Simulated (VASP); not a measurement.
# MgSe (lda) (F-43m) in VASP: further runs

Runs on MgSe (lda). Level: LDA. Tasks: single point.

All numbers are computed with VASP 6.6.1; they aren't measurements. Logs are shortened: lines on timing, memory, paths and dates and some standing lists are left out, and cuts for length are marked.

### Step 1. The cell of the first run

The structure is cubic, space group F-43m (No. 216). Conventional cell: a = 5.813 Å, b = 5.813 Å, c = 5.813 Å, α = 90.00°, β = 90.00°, γ = 90.00°. Mg (site symmetry -43m) has 4 Se at 2.52 Å within 3.3 Å. Within 3.3 Å of Se (site symmetry -43m) lie 4 Mg at 2.52 Å.

### Step 2. Single point, LDA (strained cell)

INCAR reads:

```
  ALGO = Normal
  EDIFF = 1E-6
  ENCUT = 600
  GGA = CA
  GGA_COMPAT = False
  ISIF = 2
  ISMEAR = 0
  LASPH = True
  LCHARG = False
  LREAL = False
  LWAVE = False
  NBANDS = 11
  NELM = 120
  PREC = Accurate
  SIGMA = 0.02
```

KPOINTS reads:

```
k-points
0
Gamma
  6 6 6
```

POSCAR reads:

```
MgSe
1.0
    0.0000000000      2.9064104941      2.9064104941
    2.9064104941      0.0000000000      2.9064104941
    2.9064104941      2.9064104941      0.0000000000
Mg Se
1 1
Direct
    0.0000000000      0.0000000000      0.0000000000
    0.2500000000      0.2500000000      0.2500000000
```

Potentials or basis: VASP PAW LDA potentials, release 64 (Mg, Se).

Run with:

```console
$ cat potpaw_LDA.64/Mg/POTCAR potpaw_LDA.64/Se/POTCAR > POTCAR
$ mpirun -np 1 vasp_std > vasp.out
```

OUTCAR:

```text
EDIFF = 1E-6
   ENCUT = 600
   GGA = CA
   ISIF = 2
   ISMEAR = 0
   LASPH = True
   LREAL = False
   NELM = 120
   PREC = Accurate

 ion  position               nearest neighbor table
   1  0.000  0.000  0.000-   2 2.52   2 2.52   2 2.52   2 2.52
   2  0.250  0.250  0.250-   1 2.52   1 2.52   1 2.52   1 2.52

  LATTYP: Found a face centered cubic cell.
 ALAT       =     5.8128209882

  Lattice vectors:

 A1 = (   0.0000000000,   2.9064104941,   2.9064104941)
 A2 = (   2.9064104941,   0.0000000000,   2.9064104941)
 A3 = (   2.9064104941,   2.9064104941,   0.0000000000)

Analysis of symmetry for initial positions (statically):
=====================================================================
 Subroutine PRICEL returns:
 Original cell was already a primitive cell.

 Routine SETGRP: Setting up the symmetry group for a
 face centered cubic supercell.

 Subroutine GETGRP returns: Found 24 space group operations
 (whereof 24 operations were pure point group operations)
 out of a pool of 48 trial point group operations.

The static configuration has the point symmetry T_d .

Analysis of symmetry for dynamics (positions and initial velocities):
=====================================================================
 Subroutine PRICEL returns:
 Original cell was already a primitive cell.

 Routine SETGRP: Setting up the symmetry group for a
 face centered cubic supercell.

 Subroutine GETGRP returns: Found 24 space group operations
 (whereof 24 operations were pure point group operations)
 out of a pool of 48 trial point group operations.

The dynamic configuration has the point symmetry T_d .

 Subroutine INISYM returns: Found 24 space group operations
 (whereof 24 operations are pure point group operations),
 and found     1 'primitive' translations

----------------------------------------------------------------------------------------

                                     Primitive cell

  volume of cell :      49.1022

  direct lattice vectors                    reciprocal lattice vectors
     0.000000000  2.906410494  2.906410494    -0.172033510  0.172033510  0.172033510
     2.906410494  0.000000000  2.906410494     0.172033510 -0.172033510  0.172033510
     2.906410494  2.906410494  0.000000000     0.172033510  0.172033510 -0.172033510

  length of vectors
     4.110285139  4.110285139  4.110285139     0.297970781  0.297970781  0.297970781

  position of ions in fractional coordinates (direct lattice)
     0.000000000  0.000000000  0.000000000
     0.250000000  0.250000000  0.250000000

  ion indices of the primitive-cell ions
   primitive index   ion index
                 1           1
                 2           2

----------------------------------------------------------------------------------------

 KPOINTS: k-points

Automatic generation of k-mesh.
 Grid dimensions read from file:
 generate k-points for:    6    6    6

 Generating k-lattice:

  Cartesian coordinates                     Fractional coordinates (reciprocal lattice)
    -0.028672252  0.028672252  0.028672252     0.166666667  0.000000000  0.000000000
     0.028672252 -0.028672252  0.028672252     0.000000000  0.166666667  0.000000000
     0.028672252  0.028672252 -0.028672252     0.000000000  0.000000000  0.166666667

  Length of vectors
     0.049661797  0.049661797  0.049661797

  Shift w.r.t. Gamma in fractional coordinates (k-lattice)
     0.000000000  0.000000000  0.000000000

 Subroutine IBZKPT returns following result:
 ===========================================

 Found     16 irreducible k-points:

 Following reciprocal coordinates:
            Coordinates               Weight
  0.000000  0.000000  0.000000      1.000000
  0.166667  0.000000  0.000000      8.000000
  0.333333  0.000000  0.000000      8.000000
  0.500000  0.000000  0.000000      4.000000
  0.166667  0.166667  0.000000      6.000000
  0.333333  0.166667  0.000000     24.000000
[... 8 lines left out ...]
 -0.333333  0.333333  0.166667     24.000000
 -0.333333  0.500000  0.166667     12.000000
   k-points           NKPTS =     16   k-points in BZ     NKDIM =     16   number of bands    NBANDS=     11
   number of dos      NEDOS =    301   number of ions     NIONS =      2
   total plane-waves  NPLWV =  46656
   dimension x,y,z NGX =    36 NGY =   36 NGZ =   36
   dimension x,y,z NGXF=    72 NGYF=   72 NGZF=   72
   ions per type =               1   1
   NGX,Y,Z   is equivalent  to a cutoff of  14.56, 14.56, 14.56 a.u.
   NGXF,Y,Z  is equivalent  to a cutoff of  29.12, 29.12, 29.12 a.u.
 SYSTEM =  unknown system
   PREC   = accura    normal or accurate (medium, high low for compatibility)
   ISTART =      0    job   : 0-new  1-cont  2-samecut
   ICHARG =      2    charge: 1-file 2-atom 10-const
   ISPIN  =      1    spin polarized calculation?
   LNONCOLLINEAR =      F non collinear calculations
   LSORBIT =      F    spin-orbit coupling
   LASPH  =      T    aspherical Exc in radial PAW
   ENCUT  =  600.0 eV  44.10 Ry    6.64 a.u.   8.21  8.21  8.21*2*pi/ulx,y,z
   NELM   =    120;   NELMIN=  2; NELMDL= -5     # of ELM steps
   EDIFF  = 0.1E-05   stopping-criterion for ELM
   LREAL  =      F    real-space projection
   EDIFFG = 0.1E-04   stopping-criterion for IOM
   NSW    =      0    number of steps for IOM
   IBRION =     -1    ionic relax: 0-MD 1-quasi-New 2-CG
   NFREE  =      0    steps in history (QN), initial steepest desc. (CG)
   ISIF   =      2    stress and relaxation
   ISYM   =      2    0-nonsym 1-usesym 2-fastsym
   POTIM  = 0.5000    time-step for ionic-motion
   TEBEG  =    0.0;   TEEND  =   0.0 temperature during run
   PSTRESS=    0.0 pullay stress
   NELECT =       8.0000    total number of electrons
   NUPDOWN=      -1.0000    fix difference up-down
   EMIN   =  10.00;   EMAX   =-10.00  energy-range for DOS
   EFERMI =   0.00;   METHOD = LEGACY
   ISMEAR =     0;   SIGMA  =   0.02  broadening in eV -4-tet -1-fermi 0-gaus
   EFERMI_NEDOS =   21; number of points for ismear=-14 and -15
   IALGO  =     38    algorithm
   IMIX   =      4    mixing-type and parameters
     AMIX     =   0.40;   BMIX     =  1.00
     AMIX_MAG =   1.60;   BMIX_MAG =  1.00
  volume/ion in A,a.u.               =      24.55       165.68
  Fermi-wavevector in a.u.,A,eV,Ry     =   0.894138  1.689676 10.877623  0.799483
  Thomas-Fermi vector in A             =   2.016305
   LORBIT       =      0    0 simple, 1 ext, 2 COOP (PROOUT), +10 PAW based schemes
   GGA     = CA    functional components
   LHFCALC =     F    Hartree Fock is set to
   AEXX    =    0.0000 exact exchange contribution
   IVDW    =     0    specifies the selected vdW correction
   LEPSILON=     F    determine dielectric tensor
   LRPA    =     F    only Hartree local field effects (RPA)
 non-spin polarized calculation
 Gauss-broadening in eV      SIGMA  =   0.02
  energy-cutoff  :      600.00
  volume of cell :       49.10
 maximum number of plane-waves:      1676
 NGX is ok and might be reduce to    36
   NGX = 17   NGY = 17   NGZ = 17

 number of electron       8.0000001 magnetization

 Free energy of the ion-electron system (eV)
  ---------------------------------------------------
  ext. energy  EPLUGINS =         0.00000000
  ---------------------------------------------------
  free energy    TOTEN  =        -8.46309700 eV

  energy without entropy =       -8.46309700  energy(sigma->0) =       -8.46309700

 E-fermi :   1.0984     XC(G=0):  -8.7742

 val. band max:        0.9972239362   @ k =   0.0000   0.0000   0.0000
 cond. band min:       3.6982530924   @ k =   0.0000   0.0000   0.0000
 fundamental gap:      2.7010291561
 Fermi energy:         1.0983536007

 k-point     1 :       0.0000    0.0000    0.0000
  band No.  band energies     occupation
      1     -10.8743      2.00000
      2       0.9972      2.00000
      3       0.9972      2.00000
      4       0.9972      2.00000
      5       3.6983      0.00000
      6       8.1529      0.00000
      7       8.1529      0.00000
      8       8.1529      0.00000
      9      11.4045      0.00000
     10      11.4045      0.00000
     11      12.8377      0.00000

 k-point     2 :       0.1667    0.0000    0.0000
  band No.  band energies     occupation
      1     -10.7281      2.00000
      2      -0.2949      2.00000
      3       0.8862      2.00000
      4       0.8862      2.00000
      5       4.8307      0.00000
      6       7.9920      0.00000
      7       8.4217      0.00000
      8       8.4217      0.00000
      9      10.6471      0.00000
     10      10.6471      0.00000
     11      12.4127      0.00000

 k-point     3 :       0.3333    0.0000    0.0000
  band No.  band energies     occupation
      1     -10.4020      2.00000
      2      -1.8751      2.00000
      3       0.6884      2.00000
      4       0.6884      2.00000
      5       5.3279      0.00000
      6       8.1799      0.00000
      7       8.1799      0.00000
      8       8.8375      0.00000
      9      11.5827      0.00000
     10      11.5827      0.00000
     11      11.8205      0.00000

 k-point     4 :       0.5000    0.0000    0.0000
  band No.  band energies     occupation
      1     -10.2172      2.00000
      2      -2.5162      2.00000
      3       0.5993      2.00000
      4       0.5993      2.00000
      5       5.2430      0.00000
      6       7.8989      0.00000
      7       7.8989      0.00000
      8       9.2420      0.00000
      9      12.8076      0.00000
     10      14.0379      0.00000
     11      14.0379      0.00000
[... 127 lines left out ...]
 k-point    14 :       0.5000    0.3333    0.1667
  band No.  band energies     occupation
      1     -10.1786      2.00000
      2      -1.8005      2.00000
      3      -0.5513      2.00000
      4       0.1584      2.00000
      5       6.1160      0.00000
      6       7.3934      0.00000
      7       7.8164      0.00000
      8      10.3220      0.00000
      9      11.1278      0.00000
     10      13.5368      0.00000
     11      15.0471      0.00000

 k-point    15 :      -0.3333    0.3333    0.1667
  band No.  band energies     occupation
      1     -10.0528      2.00000
      2      -1.9158      2.00000
      3      -0.9418      2.00000
      4      -0.0763      2.00000
      5       6.2339      0.00000
      6       7.3258      0.00000
      7       8.9947      0.00000
      8       9.7375      0.00000
      9      11.2795      0.00000
     10      13.3409      0.00000
     11      15.0313      0.00000

 k-point    16 :      -0.3333    0.5000    0.1667
  band No.  band energies     occupation
      1      -9.9963      2.00000
      2      -1.8834      2.00000
      3      -0.8168      2.00000
      4      -0.4927      2.00000
      5       5.4235      0.00000
      6       7.1643      0.00000
      7       9.5835      0.00000
      8      10.0675      0.00000
      9      12.7372      0.00000
     10      14.2000      0.00000
     11      14.8988      0.00000

------------------------ aborting loop because EDIFF is reached ----------------------------------------

  FORCE on cell =-STRESS in cart. coord.  units (eV):
  Direction    XX          YY          ZZ          XY          YZ          ZX
  --------------------------------------------------------------------------------------
  -------------------------------------------------------------------------------------
  Total        0.4554380      0.4554380      0.4554380      0.0000000      0.0000000     -0.0000000
  in kB       14.8606890     14.8606890     14.8606890      0.0000000      0.0000000     -0.0000000
  external PRESSURE =      14.8606890 kB  Pullay stress =       0.0000000 kB

 VOLUME and BASIS-vectors are now :
 -----------------------------------------------------------------------------
  energy-cutoff  :      600.00
  volume of cell :       49.10
      direct lattice vectors                 reciprocal lattice vectors
     0.000000000  2.906410494  2.906410494    -0.172033510  0.172033510  0.172033510
     2.906410494  0.000000000  2.906410494     0.172033510 -0.172033510  0.172033510
     2.906410494  2.906410494  0.000000000     0.172033510  0.172033510 -0.172033510

 POSITION                                       TOTAL-FORCE (eV/Angst)
 -----------------------------------------------------------------------------------
      0.00000      0.00000      0.00000        -0.000000     -0.000000     -0.000000
      1.45321      1.45321      1.45321         0.000000      0.000000      0.000000
 -----------------------------------------------------------------------------------
    total drift:                                0.000000      0.000000      0.000000

  FREE ENERGIE OF THE ION-ELECTRON SYSTEM (eV)
  ---------------------------------------------------
  free  energy   TOTEN  =        -8.4630969959 eV

  energy  without entropy=       -8.4630969959  energy(sigma->0) =       -8.46309700
```

Run time: 13 s. Hardware: 1 thread of AMD EPYC 7R43 (Zen 3), shared host; peak memory 0.13 GiB.

Results:

```yaml
Free_energy: -8.4631 eV
Pressure: 1.5 GPa
Band_gap_on_the_k_mesh: 2.70 eV, direct
```

Caveat: the cell differs from its parent crystal (strained cell).

### Step 3. Single point, LDA

INCAR reads:

```
SYSTEM = MgSe
PREC = Accurate ; ENCUT = 600
EDIFF = 1E-6 ; ISMEAR = 0
SIGMA = 0.01 ; LREAL = .False.
LASPH = .True. ; NELM = 120
ALGO = Normal ; ISIF = 2
LWAVE = .False. ; LCHARG = .False.
NBANDS = 11 ; GGA_COMPAT = .False.
```

KPOINTS reads:

```
Automatic mesh
0
Gamma
  6 6 6
  0 0 0
```

POSCAR is that of step 2.

Potentials or basis: VASP PAW LDA potentials, release 64 (Mg, Se).

Run with:

```console
$ cat potpaw_LDA.64/Mg/POTCAR potpaw_LDA.64/Se/POTCAR > POTCAR
$ mpirun -np 1 vasp_std > vasp.out
```

OUTCAR:

```text
SYSTEM = MgSe
   PREC = Accurate
   ENCUT = 600
   EDIFF = 1E-6
   ISMEAR = 0
   LREAL = .False.
   LASPH = .True.
   NELM = 120
   ISIF = 2

 ion  position               nearest neighbor table
   1  0.000  0.000  0.000-   2 2.52   2 2.52   2 2.52   2 2.52
   2  0.250  0.250  0.250-   1 2.52   1 2.52   1 2.52   1 2.52

  LATTYP: Found a face centered cubic cell.
 ALAT       =     5.8128209882

  Lattice vectors:

 A1 = (   0.0000000000,   2.9064104941,   2.9064104941)
 A2 = (   2.9064104941,   0.0000000000,   2.9064104941)
 A3 = (   2.9064104941,   2.9064104941,   0.0000000000)

Analysis of symmetry for initial positions (statically):
=====================================================================
 Subroutine PRICEL returns:
 Original cell was already a primitive cell.

 Routine SETGRP: Setting up the symmetry group for a
 face centered cubic supercell.

 Subroutine GETGRP returns: Found 24 space group operations
 (whereof 24 operations were pure point group operations)
 out of a pool of 48 trial point group operations.

The static configuration has the point symmetry T_d .

Analysis of symmetry for dynamics (positions and initial velocities):
=====================================================================
[... 165 lines left out ...]
      7       8.1529      0.00000
      8       8.1529      0.00000
      9      11.4045      0.00000
     10      11.4045      0.00000
     11      12.8377      0.00000
[... 197 lines left out ...]
 k-point    16 :      -0.3333    0.5000    0.1667
  band No.  band energies     occupation
      1      -9.9963      2.00000
      2      -1.8834      2.00000
      3      -0.8168      2.00000
      4      -0.4927      2.00000
      5       5.4235      0.00000
      6       7.1643      0.00000
      7       9.5835      0.00000
      8      10.0675      0.00000
      9      12.7372      0.00000
     10      14.2000      0.00000
     11      14.8988      0.00000

------------------------ aborting loop because EDIFF is reached ----------------------------------------

  FORCE on cell =-STRESS in cart. coord.  units (eV):
  Direction    XX          YY          ZZ          XY          YZ          ZX
  --------------------------------------------------------------------------------------
  -------------------------------------------------------------------------------------
  Total        0.4554380      0.4554380      0.4554380     -0.0000000     -0.0000000      0.0000000
  in kB       14.8606890     14.8606890     14.8606890     -0.0000000     -0.0000000      0.0000000
  external PRESSURE =      14.8606890 kB  Pullay stress =       0.0000000 kB

 VOLUME and BASIS-vectors are now :
 -----------------------------------------------------------------------------
  energy-cutoff  :      600.00
  volume of cell :       49.10
      direct lattice vectors                 reciprocal lattice vectors
     0.000000000  2.906410494  2.906410494    -0.172033510  0.172033510  0.172033510
     2.906410494  0.000000000  2.906410494     0.172033510 -0.172033510  0.172033510
     2.906410494  2.906410494  0.000000000     0.172033510  0.172033510 -0.172033510

 POSITION                                       TOTAL-FORCE (eV/Angst)
 -----------------------------------------------------------------------------------
      0.00000      0.00000      0.00000        -0.000000     -0.000000     -0.000000
      1.45321      1.45321      1.45321         0.000000      0.000000      0.000000
 -----------------------------------------------------------------------------------
    total drift:                                0.000000      0.000000      0.000000

  FREE ENERGIE OF THE ION-ELECTRON SYSTEM (eV)
  ---------------------------------------------------
  free  energy   TOTEN  =        -8.4630969958 eV

  energy  without entropy=       -8.4630969958  energy(sigma->0) =       -8.46309700
```

stdout:

```text
POSCAR found type information on POSCAR MgSe
 POSCAR found :  2 types and       2 ions
 scaLAPACK will be used
 LDA part: xc-table for (Slater(with rela. corr.)+CA(PZ))
 , standard interpolation
 POSCAR, INCAR and KPOINTS ok, starting setup
 FFT: planning ... GRIDC
 FFT: planning ... GRID_SOFT
 FFT: planning ... GRID
 WAVECAR not read
 entering main loop
```

Run time: 12 s. Hardware: 1 thread of AMD EPYC 7R43 (Zen 3), shared host; peak memory 0.14 GiB.

What came out:

| Quantity | Value |
| --- | --- |
| Free energy | -8.4631 eV |
| Pressure | 1.5 GPa |
| Band gap on the k mesh | 2.70 eV, direct |

### Step 4. Single point, LDA

INCAR reads:

```
PREC = Accurate
ENCUT = 600
EDIFF = 1E-6
ISMEAR = 0
SIGMA = 0.01
LREAL = F
LASPH = T
NELM = 120
ALGO = Normal
ISIF = 2
LWAVE = F
LCHARG = F
GGA = CA
NBANDS = 11
GGA_COMPAT = F
```

KPOINTS reads:

```
Automatic mesh
0
Gamma
  6 6 6
```

POSCAR is that of step 3.

Run with:

```console
$ cat potpaw_LDA.64/Mg/POTCAR potpaw_LDA.64/Se/POTCAR > POTCAR
$ mpirun -np 1 vasp_std > vasp.out
```

Run time: 12 s. Hardware: 1 thread of AMD EPYC 7R43 (Zen 3), shared host; peak memory 0.14 GiB.

The run converged. Its results:

| Property | Result |
| --- | --- |
| Free energy | -8.4631 eV |
| Pressure | 1.5 GPa |
| Band gap on the k mesh | 2.70 eV, direct |

Levels at points of the mesh, in eV from the valence-band top:
```csv
k point,band 1,band 2,band 3,band 4,band 5,band 6,band 7,band 8,band 9
"(0.00, 0.00, 0.00)",-11.87,0.00,0.00,0.00,2.70,7.16,7.16,7.16,10.41
"(0.50, 0.00, 0.00)",-11.21,-3.51,-0.40,-0.40,4.25,6.90,6.90,8.24,11.81
"(0.50, 0.50, 0.00)",-11.00,-3.20,-1.22,-1.22,3.19,4.81,11.13,11.55,11.55
```

A k mesh can miss the band edges. A hybrid or GW would open this gap; LDA tends to underestimate it.
